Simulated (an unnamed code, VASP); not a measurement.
# Ga2S in VASP and in the unnamed code

File INCAR:

```
ALGO = Normal ; EDIFF = 1E-6
EDIFFG = -0.08 ; ENCUT = 600
GGA = PE ; IBRION = 2
ISIF = 3 ; ISMEAR = 0
LASPH = T ; LCHARG = F
LREAL = F ; LWAVE = F
NELM = 100 ; NSW = 36
PREC = Accurate ; SIGMA = 0.15
```

Contents of KPOINTS:

```
k-points
0
Gamma
  4 4 3
```

Contents of POSCAR:

```
Ga2S
1.0
    1.9567095600     -2.6970585800      0.0000000000
    1.9567095600      2.6970585800      0.0000000000
    0.0000000000      0.0000000000      5.4118944500
Ga S
2 1
Direct
    0.0000000000      0.5000000000      0.2645697600
    0.5000000000      0.0000000000      0.7354302400
    0.0000000000      0.0000000000      0.0000000000
```

Input for the unnamed code:

```yaml
crystal:
  lattice:
    - [1.95670956, -2.69705858, 0.0]
    - [1.95670956, 2.69705858, 0.0]
    - [0.0, 0.0, 5.41189445]
  atoms:
    - { symbol: Ga, position: [0.0, 0.5, 0.26456976] }
    - { symbol: Ga, position: [0.5, 0.0, 0.73543024] }
    - { symbol: S, position: [0.0, 0.0, 0.0] }
basis:
  ecutwfc: 420
kpoints:
  mp_grid: { grid: [4, 4, 3] }
hamiltonian:
  xc: pbe
scf:
  occupations: { method: gaussian, width: 0.15 }
  lower_state_search: "off"
output:
  forces: true
  stress: true
  eigenvalues: true
relax:
  adjacent_minimum: "off"
  f_tol: 0.08
  max_steps: 16
  cell: { stress_tol: 0.8 }
```

Change from the starting cell: species swapped into the Ta2H type (C222, No. 21).

Alike in both runs: task relaxation of cell and atoms; functional PBE; k mesh 4 × 4 × 3; occupations gaussian, width 0.15 eV; no spin polarisation.

|  | VASP | unnamed code |
| --- | --- | --- |
| version | VASP 6.6.1 | unnamed code |
| potentials or method | VASP PAW PBE potentials, release 64 (Ga_d, S) | scalar-relativistic, plane waves, PAW |
| plane-wave cutoff (eV) | 600 | 420 |
| valence electrons in the cell | 32 | 32 |

The unnamed code gave:

- gap on the k mesh at the Fermi level, each at its own relaxed structure (eV): none
- relaxed volume (Å³/atom): 20.82
- relaxed length of the cell vector where the two differ most in proportion (Å): 4.604

Q: Which values does VASP return?

A: gap on the k mesh at the Fermi level, each at its own relaxed structure (eV): none; relaxed volume (Å³/atom): 21.12; relaxed length of the cell vector where the two differ most in proportion (Å): 4.565.

A gap of «none» marks a metal or a gap that the smearing closes.

The k mesh is coarse, so the values compare programs but aren't converged.

Time and hardware:

|  | VASP | unnamed code |
| --- | --- | --- |
| wall time | not given | 9.3 s |
| run on | 1 core | 1 thread |
| processor | Intel Xeon Platinum 8259CL (Skylake/Cascade Lake) | Intel Xeon 6975P-C (Granite Rapids) |
| launch command | `mpirun -np 1 vasp_std > vasp.out` | `dft run input.yaml --threads 1 --pin off --max-ram 2560MiB --backend cpu --events-out ev --progress --plain --runs-dir out` |

Each time is that of a single run on a host shared with other jobs, which can slow it. The unnamed code's time covers its whole relaxation, of 9 steps. The unnamed code was a development build.
